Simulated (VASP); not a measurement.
# Ca2ZrN2 (Immm) in VASP: further runs

Ca2ZrN2 is run at these levels: PBE; tasks: single point, relaxation of cell and atoms.

Program: VASP 6.6.1. These are calculated values, not measurements. Logs are shortened: lines on timing, memory, paths and dates and some standing lists are left out, and cuts for length are marked.

## Step 1: The cell of the first run

Symmetry: Immm, No. 71, orthorhombic system. The conventional cell has a = 3.302 Å, b = 5.105 Å, c = 10.328 Å, α = 90.00°, β = 90.00°, γ = 90.00°. Ca (site symmetry mm2) has 4 N at 2.45 to 2.58 Å and 6 Ca at 3.30 to 3.37 Å and 1 Zr at 3.31 Å within 3.4 Å. Within 2.9 Å of Zr (site symmetry mmm) lie 4 N at 2.23 Å. Within 3.0 Å of N (site symmetry mm2) lie 2 Zr at 2.23 Å and 4 Ca at 2.45 to 2.58 Å and 1 N at 2.99 Å.

## Step 2: Single point, PBE

INCAR

```
ALGO     = Normal         # electronic algorithm
EDIFF    = 1E-6           # SCF threshold, eV
ENCUT    = 520            # plane-wave cutoff, eV
GGA      = PE             # functional
ISIF     = 2              # what is computed and relaxed
ISMEAR   = 0              # smearing method
LASPH    = True           # aspherical terms in the spheres
LCHARG   = True           # write CHGCAR
LELF     = True           # ELF
LREAL    = False          # projectors in reciprocal space
LVHAR    = True         
LWAVE    = False          # write WAVECAR
NBANDS   = 29             # bands
NELM     = 100            # most SCF steps
PREC     = Accurate       # precision mode
SIGMA    = 0.15           # smearing width, eV
```

KPOINTS

```
k-points
0
Gamma
  4 4 4
```

POSCAR

```
Ca2ZrN2
1.0
   -1.6508164122      2.5524538372      5.1641263625
    1.6508164122     -2.5524538372      5.1641263625
    1.6508164122      2.5524538372     -5.1641263625
Ca Zr N
2 1 2
Direct
    0.8208322868      0.3208322868      0.5000000000
    0.1791677132      0.6791677132      0.5000000000
    0.5000000000      0.0000000000      0.5000000000
    0.3550687191      0.3550687191      0.0000000000
    0.6449312809      0.6449312809      0.0000000000
```

Potentials or basis: VASP PAW PBE potentials, release 64 (Ca_sv, Zr_sv, N).

Run with:

```sh
> cat potpaw_PBE.64/Ca_sv/POTCAR potpaw_PBE.64/Zr_sv/POTCAR potpaw_PBE.64/N/POTCAR > POTCAR
> mpirun -np 1 vasp_std > vasp.out
```

OUTCAR:

```text
EDIFF = 1E-6
   ENCUT = 520
   GGA = PE
   ISIF = 2
   ISMEAR = 0
   LASPH = True
   LREAL = False
   NELM = 100
   PREC = Accurate

 ion  position               nearest neighbor table
   1  0.821  0.321  0.500-   5 2.45   5 2.45   3 3.31
   2  0.179  0.679  0.500-   4 2.45   4 2.45   3 3.31
   3  0.500  0.000  0.500-   4 2.23   5 2.23   5 2.23   4 2.23   2 3.31   1 3.31
   4  0.355  0.355  0.000-   3 2.23   3 2.23   2 2.45   2 2.45
   5  0.645  0.645  0.000-   3 2.23   3 2.23   1 2.45   1 2.45

  LATTYP: Found a body centered orthorhombic cell.
 ALAT       =     3.3016328244
 B/A-ratio  =     1.5461766786
 C/A-ratio  =     3.1282257217

  Lattice vectors:

 A1 = (  -1.6508164122,   2.5524538372,   5.1641263625)
 A2 = (   1.6508164122,  -2.5524538372,   5.1641263625)
 A3 = (   1.6508164122,   2.5524538372,  -5.1641263625)

Analysis of symmetry for initial positions (statically):
=====================================================================
 Subroutine PRICEL returns:
 Original cell was already a primitive cell.

 Routine SETGRP: Setting up the symmetry group for a
 body centered orthorhombic supercell.

 Subroutine GETGRP returns: Found  8 space group operations
 (whereof  8 operations were pure point group operations)
 out of a pool of  8 trial point group operations.

The static configuration has the point symmetry D_2h.

Analysis of symmetry for dynamics (positions and initial velocities):
=====================================================================
 Subroutine PRICEL returns:
 Original cell was already a primitive cell.

 Routine SETGRP: Setting up the symmetry group for a
 body centered orthorhombic supercell.

 Subroutine GETGRP returns: Found  8 space group operations
 (whereof  8 operations were pure point group operations)
 out of a pool of  8 trial point group operations.

The dynamic configuration has the point symmetry D_2h.

 Subroutine INISYM returns: Found  8 space group operations
 (whereof  8 operations are pure point group operations),
 and found     1 'primitive' translations

----------------------------------------------------------------------------------------

                                     Primitive cell

  volume of cell :      87.0389

  direct lattice vectors                    reciprocal lattice vectors
    -1.650816412  2.552453837  5.164126363     0.000000000  0.195889929  0.096821798
     1.650816412 -2.552453837  5.164126363     0.302880439  0.000000000  0.096821798
     1.650816412  2.552453837 -5.164126363     0.302880439  0.195889929  0.000000000

  length of vectors
     5.992363182  5.992363182  5.992363182     0.218511612  0.317979592  0.360706840

  position of ions in fractional coordinates (direct lattice)
     0.820832287  0.320832287  0.500000000
     0.179167713  0.679167713  0.500000000
     0.500000000  0.000000000  0.500000000
     0.355068719  0.355068719  0.000000000
     0.644931281  0.644931281  0.000000000

  ion indices of the primitive-cell ions
   primitive index   ion index
                 1           1
                 2           2
                 3           3
                 4           4
                 5           5

----------------------------------------------------------------------------------------

 KPOINTS: k-points

Automatic generation of k-mesh.
 Grid dimensions read from file:
 generate k-points for:    4    4    4

 Generating k-lattice:

  Cartesian coordinates                     Fractional coordinates (reciprocal lattice)
     0.000000000  0.048972482  0.024205450     0.250000000  0.000000000 -0.000000000
     0.075720110  0.000000000  0.024205450     0.000000000  0.250000000 -0.000000000
     0.075720110  0.048972482  0.000000000     0.000000000  0.000000000  0.250000000

  Length of vectors
     0.054627903  0.079494898  0.090176710

  Shift w.r.t. Gamma in fractional coordinates (k-lattice)
     0.000000000  0.000000000  0.000000000

 Subroutine IBZKPT returns following result:
 ===========================================

 Found     18 irreducible k-points:

 Following reciprocal coordinates:
            Coordinates               Weight
  0.000000  0.000000  0.000000      1.000000
  0.250000  0.000000  0.000000      4.000000
  0.500000  0.000000  0.000000      2.000000
  0.000000  0.250000  0.000000      4.000000
  0.250000  0.250000  0.000000      8.000000
  0.500000  0.250000 -0.000000      8.000000
[... 10 lines left out ...]
 -0.250000 -0.250000  0.250000      2.000000
  0.500000  0.500000  0.500000      1.000000
   k-points           NKPTS =     18   k-points in BZ     NKDIM =     18   number of bands    NBANDS=     29
   number of dos      NEDOS =    301   number of ions     NIONS =      5
   total plane-waves  NPLWV = 110592
   dimension x,y,z NGX =    48 NGY =   48 NGZ =   48
   dimension x,y,z NGXF=    96 NGYF=   96 NGZF=   96
   ions per type =               2   1   2
   NGX,Y,Z   is equivalent  to a cutoff of  13.32, 13.32, 13.32 a.u.
[... 32 lines left out ...]
  volume/ion in A,a.u.               =      17.41       117.47
  Fermi-wavevector in a.u.,A,eV,Ry     =   1.284064  2.426530 22.433571  1.648821
  Thomas-Fermi vector in A             =   2.416280
   LORBIT       =      0    0 simple, 1 ext, 2 COOP (PROOUT), +10 PAW based schemes
   GGA     = PE    functional components
   LHFCALC =     F    Hartree Fock is set to
   AEXX    =    0.0000 exact exchange contribution
   IVDW    =     0    specifies the selected vdW correction
   LEPSILON=     F    determine dielectric tensor
   LRPA    =     F    only Hartree local field effects (RPA)
 non-spin polarized calculation
 Gauss-broadening in eV      SIGMA  =   0.15
  energy-cutoff  :      520.00
  volume of cell :       87.04
 maximum number of plane-waves:      2364
 NGX is ok and might be reduce to    48

 number of electron      42.0000001 magnetization

 Free energy of the ion-electron system (eV)
  ---------------------------------------------------
  ext. energy  EPLUGINS =         0.00000000
  ---------------------------------------------------
  free energy    TOTEN  =       -34.32144256 eV

  energy without entropy =      -34.28884448  energy(sigma->0) =      -34.30514352

 E-fermi :   5.7391     XC(G=0): -10.2568

 val. band max:        5.7201200250   @ k =   0.5000   0.0000   0.0000
 cond. band min:       5.7415529204   @ k =   0.2500   0.5000  -0.0000
 fundamental gap:      0.0214328954
 Fermi energy:         5.7391304011

 k-point     1 :       0.0000    0.0000    0.0000
  band No.  band energies     occupation
      1     -43.3840      2.00000
      2     -34.8150      2.00000
      3     -34.7430      2.00000
      4     -21.5241      2.00000
      5     -21.5230      2.00000
      6     -21.1753      2.00000
[... 21 lines left out ...]
     28       9.6441      0.00000
     29       9.7143      0.00000

 k-point     2 :       0.2500    0.0000    0.0000
  band No.  band energies     occupation
      1     -43.3840      2.00000
      2     -34.8046      2.00000
      3     -34.7535      2.00000
      4     -21.5256      2.00000
      5     -21.5225      2.00000
      6     -21.1752      2.00000
[... 21 lines left out ...]
     28      10.0002      0.00000
     29      10.1930      0.00000

 k-point     3 :       0.5000    0.0000    0.0000
  band No.  band energies     occupation
      1     -43.3839      2.00000
      2     -34.7818      2.00000
      3     -34.7763      2.00000
      4     -21.5273      2.00000
      5     -21.5219      2.00000
      6     -21.1752      2.00000
[... 21 lines left out ...]
     28      10.3847      0.00000
     29      10.5484      0.00000

 k-point     4 :       0.0000    0.2500    0.0000
  band No.  band energies     occupation
      1     -43.3653      2.00000
      2     -34.7837      2.00000
      3     -34.7325      2.00000
      4     -21.5008      2.00000
      5     -21.4625      2.00000
      6     -21.4470      2.00000
[... 405 lines left out ...]
     28      10.0276      0.00000
     29      10.1107      0.00000

 k-point    17 :      -0.2500   -0.2500    0.2500
  band No.  band energies     occupation
      1     -43.3840      2.00000
      2     -34.8127      2.00000
      3     -34.7456      2.00000
      4     -21.5246      2.00000
      5     -21.5203      2.00000
      6     -21.1755      2.00000
[... 21 lines left out ...]
     28       9.7840      0.00000
     29      10.0638      0.00000

 k-point    18 :       0.5000    0.5000    0.5000
  band No.  band energies     occupation
      1     -43.3840      2.00000
      2     -34.8101      2.00000
      3     -34.7484      2.00000
      4     -21.5252      2.00000
      5     -21.5175      2.00000
      6     -21.1757      2.00000
[... 21 lines left out ...]
     28       9.8096      0.00000
     29       9.8235      0.00000

------------------------ aborting loop because EDIFF is reached ----------------------------------------

  FORCE on cell =-STRESS in cart. coord.  units (eV):
  Direction    XX          YY          ZZ          XY          YZ          ZX
  --------------------------------------------------------------------------------------
  -------------------------------------------------------------------------------------
  Total       -0.1218764     -0.1218803      0.0568636     -0.0000000      0.0000000      0.0000000
  in kB       -2.2434512     -2.2435233      1.0467223     -0.0000000      0.0000000      0.0000000
  external PRESSURE =      -1.1467507 kB  Pullay stress =       0.0000000 kB

 VOLUME and BASIS-vectors are now :
 -----------------------------------------------------------------------------
  energy-cutoff  :      520.00
  volume of cell :       87.04
      direct lattice vectors                 reciprocal lattice vectors
    -1.650816412  2.552453837  5.164126363     0.000000000  0.195889929  0.096821798
     1.650816412 -2.552453837  5.164126363     0.302880439  0.000000000  0.096821798
     1.650816412  2.552453837 -5.164126363     0.302880439  0.195889929  0.000000000

 POSITION                                       TOTAL-FORCE (eV/Angst)
 -----------------------------------------------------------------------------------
      0.00000      2.55245      3.31364         0.000000      0.000000      0.018542
      1.65082      0.00000      1.85049        -0.000000     -0.000000     -0.018542
      0.00000      2.55245      0.00000         0.000000     -0.000000     -0.000000
      0.00000      0.00000      3.66724         0.000000      0.000000      0.008515
      0.00000      0.00000      6.66101         0.000000     -0.000000     -0.008515
 -----------------------------------------------------------------------------------
    total drift:                                0.000000      0.000000      0.000000

  FREE ENERGIE OF THE ION-ELECTRON SYSTEM (eV)
  ---------------------------------------------------
  free  energy   TOTEN  =       -34.3214425639 eV

  energy  without entropy=      -34.2888444802  energy(sigma->0) =      -34.30514352
```

It took 93 s on 1 thread of Oxide Virtual Turin-like, shared host; peak memory 0.31 GiB.

Results:

| Property | Result |
| --- | --- |
| Free energy | -34.3214 eV |
| Pressure | -0.1 GPa |
| Largest force | 0.019 eV/Å |
| Band gap on the k mesh | zero (bands 21 and 22 overlap by 0.58 eV) |

Forces in eV/Å, atoms in the order of the input:
```
Ca   0.000  0.000  0.019
Ca   0.000  0.000 -0.019
Zr   0.000  0.000  0.000
N    0.000  0.000  0.009
N    0.000  0.000 -0.009
```

Caveat: the k points lie up to 0.50 Å⁻¹ apart, too coarse for converged energies and pressures of a metal.

## Step 3: Relaxation of cell and atoms, PBE

This run uses another cell than the first one, of 16.32 Å³/atom.

INCAR

```
SYSTEM = Ca2ZrN2
ALGO     = Normal         ! electronic algorithm
EDIFF    = 1E-6           ! SCF threshold, eV
EDIFFG   = -0.08          ! ionic threshold
ENCUT    = 600            ! plane-wave cutoff, eV
GGA      = PE             ! functional
IBRION   = 2              ! ionic algorithm
ISIF     = 3              ! what is computed and relaxed
ISMEAR   = 0              ! smearing method
LASPH    = .True.         ! aspherical terms in the spheres
LCHARG   = .False.        ! write CHGCAR
LREAL    = .False.        ! projectors in reciprocal space
LWAVE    = .False.        ! write WAVECAR
NELM     = 100            ! most SCF steps
NSW      = 36             ! ionic steps
PREC     = Accurate       ! precision mode
SIGMA    = 0.15           ! smearing width, eV
```

KPOINTS

```
k-points
0
Gamma
  4 4 4
  0 0 0
```

POSCAR

```
Ca2ZrN2
1.0
   -1.6950000000      2.1650000000      5.5600000000
    1.6950000000     -2.1650000000      5.5600000000
    1.6950000000      2.1650000000     -5.5600000000
Ca Zr N
2 1 2
Direct
    0.7860000000      0.2860000000      0.5000000000
    0.2140000000      0.7140000000      0.5000000000
    0.5000000000      0.0000000000      0.5000000000
    0.3560000000      0.3560000000      0.0000000000
    0.6440000000      0.6440000000      0.0000000000
```

Potentials or basis: VASP PAW PBE potentials, release 64 (Ca_sv, Zr_sv, N).

Run with:

```sh
> cat potpaw_PBE.64/Ca_sv/POTCAR potpaw_PBE.64/Zr_sv/POTCAR potpaw_PBE.64/N/POTCAR > POTCAR
> mpirun -np 1 vasp_std > vasp.out
```

Wall time 11 min (1 thread of Oxide Virtual Turin-like, shared host); peak memory 0.35 GiB.

It converged, with:

| Item | Value |
| --- | --- |
| Free energy | -34.3194 eV |
| Relaxed volume | 17.39 Å³/atom |
| Relaxed cell | a = 5.988 Å, b = 5.988 Å, c = 5.988 Å, α = 147.97°, β = 129.62°, γ = 60.96° |
| Space group after relaxing (to 0.1 Å) | Immm (No. 71) |
| Energy gained by relaxing | 326.2 meV/atom |
| Ionic steps | 10 |
| Pressure after relaxing | -0.2 GPa |
| Largest force after relaxing | 0.044 eV/Å |
| Band gap on the k mesh | zero (bands 21 and 22 overlap by 0.58 eV) |

Forces in eV/Å, atoms in the order of the input:
```
Ca   0.000  0.000  0.017
Ca   0.000  0.000 -0.017
Zr   0.000  0.000  0.000
N    0.000  0.000  0.044
N    0.000  0.000 -0.044
```

Stress tensor (GPa, compression positive):
```
-0.47  0.00  0.00
 0.00 -0.22  0.00
 0.00  0.00  0.18
```

Step by step:
```csv
step,energy change (eV),largest force (eV/Å),pressure (GPa),volume (Å³)
1,0.0000,2.1321,8.52,81.61
2,-1.0088,1.1394,-4.14,92.04
3,-1.0230,0.9878,-5.44,93.95
4,-1.2720,1.5753,2.21,88.33
5,-1.2750,1.4501,1.38,88.83
6,-1.5326,0.6489,0.56,87.86
7,-1.6125,0.4460,0.02,86.38
8,-1.6276,0.1272,0.14,86.82
9,-1.6276,0.1575,0.12,86.78
10,-1.6312,0.0440,-0.17,86.93
```

Final structure:
```
Ca Zr N
1.0
    -1.65230    2.54864    5.16092
     1.65230   -2.54864    5.16092
     1.65230    2.54864   -5.16092
Ca Zr N
2 1 2
Direct
  0.82089 0.32089 0.50000
  0.17911 0.67911 0.50000
  0.50000 0.00000 0.50000
  0.35489 0.35489 0.00000
  0.64511 0.64511 0.00000
```

Levels at points of the mesh, in eV from the Fermi level:
```csv
k point,band 19,band 20,band 21,band 22,band 23,band 24
"(0.00, 0.00, 0.00)",-2.34,-2.02,-1.51,1.53,1.57,2.13
"(0.50, 0.00, 0.00)",-1.98,-1.61,-0.03,-0.01,0.59,2.25
"(0.00, 0.50, 0.00)",-2.57,-1.99,-0.94,-0.33,1.25,2.10
"(0.50, 0.50, 0.00)",-2.67,-2.43,0.25,0.40,0.46,1.26
"(0.50, 0.50, 0.50)",-2.39,-2.02,-1.52,0.03,2.14,2.34
```

Caveat: the k points lie up to 0.50 Å⁻¹ apart in the final cell, too coarse for converged energies and pressures of a metal; the relaxation stopped at a loose force limit of 0.08 eV/Å, so its end isn't a converged minimum.

## Step 4: Single point, PBE

This run uses another cell than the first one, of 17.36 Å³/atom.

INCAR

```
PREC = Accurate ; ENCUT = 520
EDIFF = 1E-6 ; ISMEAR = 0
SIGMA = 0.1 ; LREAL = False
LASPH = True ; NELM = 80
ALGO = Fast ; ISIF = 2
LWAVE = False ; LCHARG = True
GGA = PE ; LELF = True
LVHAR = True ; NBANDS = 29
```

KPOINTS

```
regular mesh
0
Gamma
  12 12 12
```

POSCAR

```
Ca2ZrN2
1.0
   -1.6456501376      2.5578522312      5.1537890242
    1.6456501376     -2.5578522312      5.1537890242
    1.6456501376      2.5578522312     -5.1537890242
Ca Zr N
2 1 2
Direct
    0.8220579152      0.3220579152      0.5000000000
    0.1779420848      0.6779420848      0.5000000000
    0.5000000000      0.0000000000      0.5000000000
    0.3547531065      0.3547531065      0.0000000000
    0.6452468935      0.6452468935      0.0000000000
```

Run with:

```sh
> cat potpaw_PBE.64/Ca_sv/POTCAR potpaw_PBE.64/Zr_sv/POTCAR potpaw_PBE.64/N/POTCAR > POTCAR
> mpirun -np 1 vasp_std > vasp.out
```

It took 52 min on 1 thread of Oxide Virtual Turin-like, shared host; peak memory 0.81 GiB.

It converged, with:

- Free energy: -34.3636 eV
- Pressure: 0.3 GPa
- Largest force: 0.021 eV/Å
- Band gap on the k mesh: zero (bands 21 and 22 overlap by 0.68 eV)

Forces in eV/Å, atoms in the order of the input:
```
Ca   0.000  0.000  0.021
Ca   0.000  0.000 -0.021
Zr   0.000  0.000  0.000
N    0.000  0.000  0.014
N    0.000  0.000 -0.014
```

Levels at points of the mesh, in eV from the Fermi level:
| k point | band 18 | band 19 | band 20 | band 21 | band 22 | band 23 | band 24 | band 25 |
| --- | --- | --- | --- | --- | --- | --- | --- | --- |
| (0.00, 0.00, 0.00) | -2.81 | -2.33 | -2.04 | -1.52 | 1.53 | 1.54 | 2.16 | 2.52 |
| (0.50, 0.00, 0.00) | -3.59 | -2.01 | -1.61 | -0.04 | -0.02 | 0.57 | 2.22 | 2.25 |
| (0.00, 0.50, 0.00) | -2.89 | -2.58 | -2.03 | -0.92 | -0.34 | 1.23 | 2.09 | 2.45 |
| (0.50, 0.50, 0.00) | -3.11 | -2.69 | -2.46 | 0.28 | 0.42 | 0.45 | 1.27 | 3.34 |
| (0.50, 0.50, 0.50) | -3.01 | -2.42 | -2.02 | -1.53 | 0.03 | 2.06 | 2.37 | 2.40 |

## Step 5: The runs side by side

| task | cell | k mesh | cutoff (eV) | smearing | gap on the mesh (eV) | pressure (GPa) | largest force (eV/Å) |
| --- | --- | --- | --- | --- | --- | --- | --- |
| single point | a = 5.992 Å, angles 148.0, 129.6, 61.0°, 5 atoms, atomic positions A | 4 × 4 × 4 | 520 | gaussian 0.15 eV | none | -0.1 | 0.02 |
| relaxation of cell and atoms | relaxed from a = 6.203 Å, angles 148.3, 139.1, 52.6°, 5 atoms, atomic positions B | 4 × 4 × 4 | 600 | gaussian 0.15 eV | none | -0.2 | 0.04 |
| single point | a = 5.984 Å, angles 148.1, 129.4, 61.1°, 5 atoms, atomic positions C | 12 × 12 × 12 | 520 | gaussian 0.1 eV | none | 0.3 | 0.02 |

Alike in all rows: level PBE; potentials or basis VASP PAW PBE potentials, release 64 (Ca_sv, Zr_sv, N); no spin polarisation.

Caveats: some runs use coarse meshes; the relaxation stopped at a loose force limit of 0.08 eV/Å, so its end isn't a converged minimum (at least some runs).

Absolute energies hang on the potentials; compare differences alone.

The gap in the log of VASP goes by the Fermi energy; the results here count the filled bands.